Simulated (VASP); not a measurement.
# ZrC (Cmcm) in VASP: relaxation of cell and atoms with PBE

Aim: the relaxation of cell and atoms of ZrC with PBE.

All numbers are computed with VASP 6.6.1; they aren't measurements. Logs are shortened: lines on timing, memory, paths and dates and some standing lists are left out, and cuts for length are marked.

## 1. The cell of the first run

The structure is orthorhombic, space group Cmcm (No. 63). The conventional cell has a = 3.234 Å, b = 10.092 Å, c = 3.362 Å, α = 90.00°, β = 90.00°, γ = 90.00°. Within 3.0 Å of Zr (site symmetry m2m) lie 5 C at 2.26 to 2.33 Å. Within 3.0 Å of C (site symmetry m2m) lie 5 Zr at 2.26 to 2.33 Å.

## 2. Relaxation of cell and atoms, PBE

The input, INCAR:

```
SYSTEM = ZrC
ALGO = Fast
EDIFF = 1E-6
EDIFFG = -0.01
ENCUT = 600
GGA = PE
IBRION = 2
ISIF = 3
ISMEAR = 0
LASPH = .TRUE.
LCHARG = .FALSE.
LREAL = .FALSE.
LWAVE = .FALSE.
NELM = 80
NSW = 80
PREC = Accurate
SIGMA = 0.1
```

The input, KPOINTS:

```
k-points
0
G
  14 14 12
  0 0 0
```

The input, POSCAR:

```
ZrC
1.0
    1.6170891378     -5.0457787744      0.0000000000
    1.6170891378      5.0457787744      0.0000000000
    0.0000000000      0.0000000000      3.3619960752
Zr C
2 2
Direct
    0.3622535464      0.6377464536      0.7500000000
    0.6377464536      0.3622535464      0.2500000000
    0.1383442143      0.8616557857      0.7500000000
    0.8616557857      0.1383442143      0.2500000000
```

Potentials or basis: VASP PAW PBE potentials, release 64 (Zr_sv, C).

On the command line:

```sh
$ cat potpaw_PBE.64/Zr_sv/POTCAR potpaw_PBE.64/C/POTCAR > POTCAR
$ mpirun -np 1 vasp_std > vasp.out
```

OUTCAR:

```text
SYSTEM = ZrC
   EDIFF = 1E-6
   EDIFFG = -0.01
   ENCUT = 600
   GGA = PE
   IBRION = 2
   ISIF = 3
   ISMEAR = 0
   LASPH = .TRUE.
   LREAL = .FALSE.
   NELM = 80
   NSW = 80
   PREC = Accurate

 ion  position               nearest neighbor table
   1  0.362  0.638  0.750-   3 2.26   4 2.33   4 2.33   4 2.33   4 2.33   2 3.25   2 3.25   2 3.25
                             2 3.25   2 3.25   2 3.25
   2  0.638  0.362  0.250-   4 2.26   3 2.33   3 2.33   3 2.33   3 2.33   1 3.25   1 3.25   1 3.25
                             1 3.25   1 3.25   1 3.25
   3  0.138  0.862  0.750-   1 2.26   2 2.33   2 2.33   2 2.33   2 2.33
   4  0.862  0.138  0.250-   2 2.26   1 2.33   1 2.33   1 2.33   1 2.33

  LATTYP: Found a base centered orthorhombic cell.
 ALAT       =     3.2341782756
 B/A-ratio  =     3.1202848726
 C/A-ratio  =     1.0395209505

  Lattice vectors:

 A1 = (   1.6170891378,  -5.0457787744,   0.0000000000)
 A2 = (   1.6170891378,   5.0457787744,   0.0000000000)
 A3 = (   0.0000000000,   0.0000000000,   3.3619960752)

Analysis of symmetry for initial positions (statically):
=====================================================================
 Subroutine PRICEL returns:
 Original cell was already a primitive cell.

 Routine SETGRP: Setting up the symmetry group for a
 base centered orthorhombic supercell.

 Subroutine GETGRP returns: Found  8 space group operations
 (whereof  4 operations were pure point group operations)
 out of a pool of  8 trial point group operations.

The static configuration has the point symmetry C_2h.
 The point group associated with its full space group is D_2h.

Analysis of symmetry for dynamics (positions and initial velocities):
=====================================================================
 Subroutine PRICEL returns:
 Original cell was already a primitive cell.

 Routine SETGRP: Setting up the symmetry group for a
 base centered orthorhombic supercell.

 Subroutine GETGRP returns: Found  8 space group operations
 (whereof  4 operations were pure point group operations)
 out of a pool of  8 trial point group operations.

The dynamic configuration has the point symmetry C_2h.
 The point group associated with its full space group is D_2h.

 Subroutine INISYM returns: Found  8 space group operations
 (whereof  4 operations are pure point group operations),
 and found     1 'primitive' translations

----------------------------------------------------------------------------------------

                                     Primitive cell

  volume of cell :      54.8642

  direct lattice vectors                    reciprocal lattice vectors
     1.617089138 -5.045778774  0.000000000     0.309197550 -0.099092731  0.000000000
     1.617089138  5.045778774  0.000000000     0.309197550  0.099092731  0.000000000
     0.000000000  0.000000000  3.361996075     0.000000000  0.000000000  0.297442346

  length of vectors
     5.298571574  5.298571574  3.361996075     0.324688304  0.324688304  0.297442346

  position of ions in fractional coordinates (direct lattice)
     0.362253546  0.637746454  0.750000000
     0.637746454  0.362253546  0.250000000
     0.138344214  0.861655786  0.750000000
     0.861655786  0.138344214  0.250000000

  ion indices of the primitive-cell ions
   primitive index   ion index
                 1           1
                 2           2
                 3           3
                 4           4

----------------------------------------------------------------------------------------

 KPOINTS: k-points

Automatic generation of k-mesh.
 Grid dimensions read from file:
 generate k-points for:   14   14   12

 Generating k-lattice:

  Cartesian coordinates                     Fractional coordinates (reciprocal lattice)
     0.022085539 -0.007078052  0.000000000     0.071428571 -0.000000000  0.000000000
     0.022085539  0.007078052  0.000000000    -0.000000000  0.071428571  0.000000000
     0.000000000  0.000000000  0.024786862     0.000000000  0.000000000  0.083333333

  Length of vectors
     0.023192022  0.023192022  0.024786862

  Shift w.r.t. Gamma in fractional coordinates (k-lattice)
     0.000000000  0.000000000  0.000000000

 Subroutine IBZKPT returns following result:
 ===========================================

 Found    399 irreducible k-points:

 Following reciprocal coordinates:
            Coordinates               Weight
  0.000000  0.000000  0.000000      1.000000
  0.071429  0.000000  0.000000      4.000000
  0.142857  0.000000  0.000000      4.000000
  0.214286  0.000000  0.000000      4.000000
  0.285714  0.000000  0.000000      4.000000
  0.357143  0.000000  0.000000      4.000000
[... 16 lines left out ...]
  0.214286  0.142857  0.000000      4.000000
  0.285714  0.142857  0.000000      4.000000
 [... further k-points ...]
   k-points           NKPTS =    399   k-points in BZ     NKDIM =    399   number of bands    NBANDS=     20
   number of dos      NEDOS =    301   number of ions     NIONS =      4
   total plane-waves  NPLWV =  49392
   dimension x,y,z NGX =    42 NGY =   42 NGZ =   28
   dimension x,y,z NGXF=    84 NGYF=   84 NGZF=   56
   ions per type =               2   2
   NGX,Y,Z   is equivalent  to a cutoff of  13.18, 13.18, 13.85 a.u.
   NGXF,Y,Z  is equivalent  to a cutoff of  26.36, 26.36, 27.69 a.u.
 SYSTEM =  ZrC
   PREC   = accura    normal or accurate (medium, high low for compatibility)
   ISTART =      0    job   : 0-new  1-cont  2-samecut
   ICHARG =      2    charge: 1-file 2-atom 10-const
   ISPIN  =      1    spin polarized calculation?
   LNONCOLLINEAR =      F non collinear calculations
   LSORBIT =      F    spin-orbit coupling
   LASPH  =      T    aspherical Exc in radial PAW
   ENCUT  =  600.0 eV  44.10 Ry    6.64 a.u.  10.58 10.58  6.71*2*pi/ulx,y,z
   NELM   =     80;   NELMIN=  2; NELMDL= -5     # of ELM steps
   EDIFF  = 0.1E-05   stopping-criterion for ELM
   LREAL  =      F    real-space projection
   EDIFFG = -.1E-01   stopping-criterion for IOM
   NSW    =     80    number of steps for IOM
   IBRION =      2    ionic relax: 0-MD 1-quasi-New 2-CG
   NFREE  =      1    steps in history (QN), initial steepest desc. (CG)
   ISIF   =      3    stress and relaxation
   ISYM   =      2    0-nonsym 1-usesym 2-fastsym
   POTIM  = 0.5000    time-step for ionic-motion
   TEBEG  =    0.0;   TEEND  =   0.0 temperature during run
   PSTRESS=    0.0 pullay stress
   NELECT =      32.0000    total number of electrons
   NUPDOWN=      -1.0000    fix difference up-down
   EMIN   =  10.00;   EMAX   =-10.00  energy-range for DOS
   EFERMI =   0.00;   METHOD = LEGACY
   ISMEAR =     0;   SIGMA  =   0.10  broadening in eV -4-tet -1-fermi 0-gaus
   EFERMI_NEDOS =   21; number of points for ismear=-14 and -15
   IALGO  =     68    algorithm
   IMIX   =      4    mixing-type and parameters
     AMIX     =   0.40;   BMIX     =  1.00
     AMIX_MAG =   1.60;   BMIX_MAG =  1.00
  volume/ion in A,a.u.               =      13.72        92.56
  Fermi-wavevector in a.u.,A,eV,Ry     =   1.367818  2.584802 25.455501  1.870927
  Thomas-Fermi vector in A             =   2.493837
   LORBIT       =      0    0 simple, 1 ext, 2 COOP (PROOUT), +10 PAW based schemes
   GGA     = PE    functional components
   LHFCALC =     F    Hartree Fock is set to
   AEXX    =    0.0000 exact exchange contribution
   IVDW    =     0    specifies the selected vdW correction
   LEPSILON=     F    determine dielectric tensor
   LRPA    =     F    only Hartree local field effects (RPA)
 conjugate gradient relaxation of ions
 non-spin polarized calculation
 RMM-DIIS sequential band-by-band and
 Gauss-broadening in eV      SIGMA  =   0.10
  energy-cutoff  :      600.00
  volume of cell :       54.86
 maximum number of plane-waves:      1855
   NGX = 21   NGY = 21   NGZ = 13

--------------------------------------- Ionic step        1  -------------------------------------------

 number of electron      31.9999999 magnetization

 Free energy of the ion-electron system (eV)
  ---------------------------------------------------
  ext. energy  EPLUGINS =         0.00000000
  ---------------------------------------------------
  free energy    TOTEN  =       -37.07308911 eV

  energy without entropy =      -37.07026049  energy(sigma->0) =      -37.07167480

------------------------ aborting loop because EDIFF is reached ----------------------------------------

  FORCE on cell =-STRESS in cart. coord.  units (eV):
  Direction    XX          YY          ZZ          XY          YZ          ZX
  --------------------------------------------------------------------------------------
  -------------------------------------------------------------------------------------
  Total       -0.1264659      0.1347757      0.0797869      0.0000000      0.0000000      0.0000000
  in kB       -3.6931315      3.9357988      2.3299847      0.0000000      0.0000000      0.0000000
  external PRESSURE =       0.8575507 kB  Pullay stress =       0.0000000 kB

 VOLUME and BASIS-vectors are now :
 -----------------------------------------------------------------------------
  energy-cutoff  :      600.00
  volume of cell :       54.86
      direct lattice vectors                 reciprocal lattice vectors
     1.617089138 -5.045778774  0.000000000     0.309197550 -0.099092731  0.000000000
     1.617089138  5.045778774  0.000000000     0.309197550  0.099092731  0.000000000
     0.000000000  0.000000000  3.361996075     0.000000000  0.000000000  0.297442346
[... 267 lines left out ...]
 POSITION                                       TOTAL-FORCE (eV/Angst)
 -----------------------------------------------------------------------------------
      1.61520      1.38883      2.52308         0.000000     -0.007784      0.000000
      1.61520     -1.38883      0.84103         0.000000      0.007784     -0.000000
      1.61520      3.65838      2.52308         0.000000     -0.001813      0.000000
      1.61520     -3.65838      0.84103         0.000000      0.001813     -0.000000
 -----------------------------------------------------------------------------------
    total drift:                                0.000000     -0.000000      0.000000

  FREE ENERGIE OF THE ION-ELECTRON SYSTEM (eV)
  ---------------------------------------------------
  free  energy   TOTEN  =       -37.0738509917 eV

  energy  without entropy=      -37.0709007828  energy(sigma->0) =      -37.07237589

--------------------------------------- Ionic step        9  -------------------------------------------

 number of electron      31.9999999 magnetization

 Free energy of the ion-electron system (eV)
  ---------------------------------------------------
  ext. energy  EPLUGINS =         0.00000000
  ---------------------------------------------------
  free energy    TOTEN  =       -37.07390209 eV

  energy without entropy =      -37.07096244  energy(sigma->0) =      -37.07243227

 E-fermi :   9.2005     XC(G=0): -11.8249

 val. band max:        9.1995194929   @ k =  -0.1429   0.0714   0.0000
 cond. band min:       9.2038733255   @ k =   0.3571   0.2143   0.3333
 fundamental gap:      0.0043538326
 Fermi energy:         9.2004527975

 k-point     1 :       0.0000    0.0000    0.0000
  band No.  band energies     occupation
      1     -39.2327      2.00000
      2     -39.1019      2.00000
      3     -17.8001      2.00000
      4     -17.1927      2.00000
      5     -17.0387      2.00000
      6     -17.0338      2.00000
[... 12 lines left out ...]
     19      10.2393      0.00000
     20      10.6166      0.00000
[... 507 lines left out ...]
 k-point    24 :       0.2857    0.1429    0.0000
  band No.  band energies     occupation
      1     -39.1532      2.00000
      2     -39.0927      2.00000
      3     -17.7577      2.00000
      4     -17.6070      2.00000
      5     -17.3373      2.00000
      6     -17.0631      2.00000
[... 12 lines left out ...]
     19      12.8297      0.00000
     20      13.8623      0.00000

 [... further k-points ...]

------------------------ aborting loop because EDIFF is reached ----------------------------------------

  FORCE on cell =-STRESS in cart. coord.  units (eV):
  Direction    XX          YY          ZZ          XY          YZ          ZX
  --------------------------------------------------------------------------------------
  -------------------------------------------------------------------------------------
  Total       -0.0087527      0.0130277     -0.0057102      0.0000000      0.0000000      0.0000000
  in kB       -0.2563247      0.3815172     -0.1672244      0.0000000      0.0000000      0.0000000
  external PRESSURE =      -0.0140106 kB  Pullay stress =       0.0000000 kB

 VOLUME and BASIS-vectors are now :
 -----------------------------------------------------------------------------
  energy-cutoff  :      600.00
  volume of cell :       54.71
      direct lattice vectors                 reciprocal lattice vectors
     1.614318197 -5.032472920  0.000000000     0.309728281 -0.099354732  0.000000000
     1.614318197  5.032472920 -0.000000000     0.309728281  0.099354732 -0.000000000
     0.000000000  0.000000000  3.367160896     0.000000000  0.000000000  0.296986105

 POSITION                                       TOTAL-FORCE (eV/Angst)
 -----------------------------------------------------------------------------------
      1.61432      1.38320      2.52537         0.000000     -0.004309      0.000000
      1.61432     -1.38320      0.84179         0.000000      0.004309     -0.000000
      1.61432      3.65261      2.52537         0.000000     -0.001574      0.000000
      1.61432     -3.65261      0.84179         0.000000      0.001574     -0.000000
 -----------------------------------------------------------------------------------
    total drift:                               -0.000000     -0.000000     -0.000000

  FREE ENERGIE OF THE ION-ELECTRON SYSTEM (eV)
  ---------------------------------------------------
  free  energy   TOTEN  =       -37.0739020900 eV

  energy  without entropy=      -37.0709624412  energy(sigma->0) =      -37.07243227

 reached required accuracy - stopping structural energy minimisation
```

Wall time 90 min (1 thread of Oxide Virtual Turin-like, shared host); peak memory 0.57 GiB.

Results:

```
Free energy                           : -37.0739 eV
Relaxed volume                        : 13.68 Å³/atom
Relaxed cell                          : a = 5.285 Å, b = 5.285 Å, c = 3.367 Å, α = 90.00°, β = 90.00°, γ = 144.43°
Space group after relaxing (to 0.1 Å) : Cmcm (No. 63)
Energy gained by relaxing             : 0.2 meV/atom
Ionic steps                           : 9
Pressure after relaxing               : 0.0 GPa
Largest force after relaxing          : 0.004 eV/Å
Band gap on the k mesh                : zero (bands 16 and 17 overlap by 0.37 eV)
```

Forces on the atoms (eV/Å):
```
Zr   0.000 -0.004  0.000
Zr   0.000  0.004  0.000
C    0.000 -0.002  0.000
C    0.000  0.002  0.000
```

Step by step:
| step | energy change (eV) | largest force (eV/Å) | pressure (GPa) | volume (Å³) |
| --- | --- | --- | --- | --- |
| 1 | 0.0000 | 0.0710 | 0.09 | 54.86 |
| 2 | -0.0005 | 0.0294 | -0.10 | 54.92 |
| 3 | -0.0005 | 0.0270 | -0.12 | 54.93 |
| 4 | -0.0006 | 0.0176 | 0.10 | 54.86 |
| 5 | -0.0006 | 0.0185 | 0.11 | 54.85 |
| 6 | -0.0007 | 0.0129 | -0.02 | 54.86 |
| 7 | -0.0007 | 0.0092 | -0.10 | 54.87 |
| 8 | -0.0008 | 0.0078 | -0.07 | 54.83 |
| 9 | -0.0008 | 0.0043 | 0.00 | 54.71 |

Final structure:
```
CELL_PARAMETERS angstrom
1.61432 -5.03247 0.00000
1.61432 5.03247 0.00000
0.00000 0.00000 3.36716
ATOMIC_POSITIONS crystal
Zr 0.36257 0.63743 0.75000
Zr 0.63743 0.36257 0.25000
C 0.13710 0.86290 0.75000
C 0.86290 0.13710 0.25000
```

Levels at points of the mesh, in eV from the Fermi level:
| k point | band 13 | band 14 | band 15 | band 16 | band 17 | band 18 | band 19 | band 20 |
| --- | --- | --- | --- | --- | --- | --- | --- | --- |
| (0.00, 0.00, 0.00) | -0.56 | -0.28 | -0.18 | 0.13 | 0.59 | 0.70 | 1.04 | 1.42 |
| (0.50, 0.00, 0.00) | -3.60 | -3.29 | -2.91 | -1.04 | 1.38 | 2.35 | 4.21 | 4.65 |
| (0.50, 0.50, 0.00) | -1.57 | -0.36 | -0.19 | 0.03 | 0.26 | 0.88 | 1.67 | 2.85 |
| (0.00, 0.00, 0.50) | -2.69 | -2.69 | -2.68 | -2.68 | 2.64 | 2.64 | 4.04 | 4.04 |
| (0.50, 0.00, 0.50) | -1.96 | -1.96 | -1.26 | -1.26 | 1.07 | 1.07 | 3.04 | 3.04 |
| (0.50, 0.50, 0.50) | -2.90 | -2.90 | -2.49 | -2.49 | 3.27 | 3.27 | 3.77 | 3.77 |
